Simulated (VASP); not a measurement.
A run of VASP 6.6.1:

INCAR

```
ALGO = Normal ; EDIFF = 1E-6
EDIFFG = -0.01 ; ENCUT = 520
GGA = PS ; IBRION = 2
ISIF = 2 ; ISMEAR = 0
LASPH = True ; LCHARG = False
LREAL = False ; LWAVE = False
NELM = 60 ; NSW = 60
PREC = Accurate ; SIGMA = 0.05
```

KPOINTS

```
k-points
0
Gamma
  8 8 8
```

Contents of POSCAR:

```
YbB6
1.0
    4.0697854477      0.0000000000      0.0000000000
    0.0000000000      4.0697854477      0.0000000000
    0.0000000000      0.0000000000      4.0697854477
Yb B
1 6
Direct
    0.0000000000      0.0000000000      0.0000000000
    0.2002140109      0.5000000000      0.5000000000
    0.5000000000      0.2002140109      0.5000000000
    0.7997859891      0.5000000000      0.5000000000
    0.5000000000      0.7997859891      0.5000000000
    0.5000000000      0.5000000000      0.2002140109
    0.5000000000      0.5000000000      0.7997859891
```

Potentials or basis: VASP PAW PBE potentials, release 64 (Yb, B).

Run with:

```console
$ cat potpaw_PBE.64/Yb/POTCAR potpaw_PBE.64/B/POTCAR > POTCAR
$ mpirun -np 1 vasp_std > vasp.out
```

Hardware: 1 thread of Intel(R) Xeon(R) Processor (Emerald Rapids), with other jobs on the host.

Task: Estimate the wall time of this run.

Result: It took 3.3 min on 1 thread of Intel(R) Xeon(R) Processor (Emerald Rapids), with other jobs on the host, peak memory 0.22 GiB. Counts: scf iterations 48, k points 35, ion steps 3.
